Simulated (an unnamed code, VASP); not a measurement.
CaSe: VASP beside the unnamed code

```
Ca Se
1.0
     0.00000    3.08891    2.96754
     3.08891    0.00000    2.96754
     3.08891    3.08891    0.00000
Ca Se
1 1
Cartesian
  0.0000 0.0000 0.0000
  3.0889 3.0889 2.9675
```

Change from the starting cell: biaxial xy strain +4.1%.

Alike in both runs: task single point; functional HSE06; k mesh 6 × 6 × 6; no spin polarisation.

|  | VASP | unnamed code |
| --- | --- | --- |
| version | VASP 6.6.1 | unnamed code |
| potentials or method | VASP PAW PBE potentials, release 64 (Ca_sv, Se) | plane waves, PAW |
| plane-wave cutoff (eV) | 520 | 420 |
| occupations | gaussian, width 0.01 eV | fixed |
| valence electrons in the cell | 16 | 26 |

```tsv
	VASP	unnamed code	unnamed code less VASP
gap on the k mesh at the Fermi level (eV)	3.16	3.15	-0.011
pressure (GPa)	-3.1	-3.2	-0.03
traceless stress, the component that is largest in VASP (GPa)	1.78	1.76	-0.020
```

VASP's potentials hold 16 valence electrons a cell and the unnamed code's 26, so a difference there can come from the potentials and not from the codes. The unnamed code's warnings: stress exchange threshold loose, stress scf threshold loose.

Cost of the runs:

- unnamed code: 43 s of wall time on 4 threads (processor not recorded), started by `dft run input.yaml --threads 4 --pin off --max-ram 3686MiB --backend cpu --events-out ev --progress --plain --runs-dir out`.

Each time is that of a single run on a host shared with other jobs, which can slow it. A time includes anything else that the run computed. The unnamed code was a development build. These times show the scale of the cost.
